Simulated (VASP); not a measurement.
Write the native input for VASP 6.6.1 that does the following.

| Property | Result |
| --- | --- |
| Task | single point |
| Functional | PBEsol |
| Dispersion | D4 |
| Potentials or basis | VASP PAW PBE potentials, release 64 (Hf_pv) |
| Cutoff | 400 eV |
| k mesh | 12 × 12 × 1 |
| Occupations | methfessel-paxton, width 0.1 eV |
| Spin | no spin polarisation |
| Dipole correction | yes |
| Further INCAR settings | ALGO = Normal; EDIFF = 1e-06; NBANDS = 28; NELMDL = -8 |

The structure of Hf lies in POSCAR:

```
Hf
1.0
    3.1307380321      0.0000000000      0.0000000000
   -1.5653690161      2.7112986684      0.0000000000
    0.0000000000      0.0000000000     27.5028605914
Hf
4
Direct
    0.3333333333      0.6666666667      0.2554726184
    0.6666666667      0.3333333333      0.3405012131
    0.3333333333      0.6666666667      0.4362156142
    0.6666666667      0.3333333333      0.5212464170
```

These files were run (other wordings do the same):

INCAR

```
SYSTEM = Hf
PREC     = Accurate       ! precision mode
ENCUT    = 400            ! plane-wave cutoff, eV
EDIFF    = 1E-6           ! SCF threshold, eV
ISMEAR   = 1              ! smearing method
SIGMA    = 0.1            ! smearing width, eV
LREAL    = .False.        ! projectors in reciprocal space
LASPH    = .True.         ! aspherical terms in the spheres
NELM     = 120            ! most SCF steps
ALGO     = Normal         ! electronic algorithm
ISIF     = 2              ! what is computed and relaxed
LWAVE    = .False.        ! write WAVECAR
LCHARG   = .False.        ! write CHGCAR
LDIPOL   = .True.       
IDIPOL   = 3            
DIPOL    = 0.5 0.5 0.388
GGA      = PS             ! functional
IVDW     = 13             ! dispersion correction
NBANDS   = 28             ! bands
GGA_COMPAT= .False.      
NELMDL   = -8
```

KPOINTS

```
regular mesh
0
Gamma
  12 12 1
  0 0 0
```

Potentials or basis: VASP PAW PBE potentials, release 64 (Hf_pv).

The run is started by

```bash
$ cat potpaw_PBE.64/Hf_pv/POTCAR > POTCAR
$ mpirun -np 1 vasp_std > vasp.out
```

Results of the run:

```
Largest force              : 0.042 eV/Å
Band gap on the k mesh     : zero (bands 20 and 21 overlap by 1.55 eV)
Dispersion energy per atom : -0.090 eV
```

Caveat: the PAW data sets were made with another functional, which shifts forces and pressure a little; spin-orbit coupling is left out, which moves the levels of the heavy elements.

It took 3.9 min on 1 thread of Intel Xeon 8481C (shared host), peak memory 0.29 GiB.
